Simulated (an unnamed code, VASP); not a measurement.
**Two plane-wave programs on Ge**

```xyz
2
Lattice="0.0000 2.8199 2.8358 2.8199 0.0000 2.8358 2.8199 2.8199 0.0000" Properties=species:S:1:pos:R:3 pbc="T T T"
Ge    0.0000    0.0000    0.0000
Ge    1.4100    1.4100    1.4179
```

Alike in both runs: task single point; functional r2SCAN; k mesh 6 × 6 × 6; occupations gaussian, width 0.01 eV; no spin polarisation.

```csv
,VASP,unnamed code
version,VASP 6.6.1,unnamed code
potentials or method,"VASP PAW PBE potentials, release 64 (Ge_d)","scalar-relativistic, plane waves, PAW"
plane-wave cutoff (eV),550,500
valence electrons in the cell,28,28
```

```tsv
	VASP	unnamed code	unnamed code less VASP
gap on the k mesh at the Fermi level (eV)	0.43	0.46	+0.033
least direct gap on the mesh (eV)	0.43	0.47	+0.040
```

VASP's potentials were made for PBE, not for r2SCAN. With one functional, cell and mesh, what is left measures potentials, basis and numerics.

Time and hardware:

- unnamed code: 1 s of wall time on 8 threads of an Intel Xeon Platinum 8259CL (Skylake/Cascade Lake), started by `dft run input.yaml --threads 8 --pin off --max-ram 16384MiB --backend cpu --events-out ev --progress --plain --runs-dir out`.

Each run was timed once on a host shared with other jobs, which can slow it. A time includes anything else that the run computed. The unnamed code was a development build. These times show the scale of the cost.
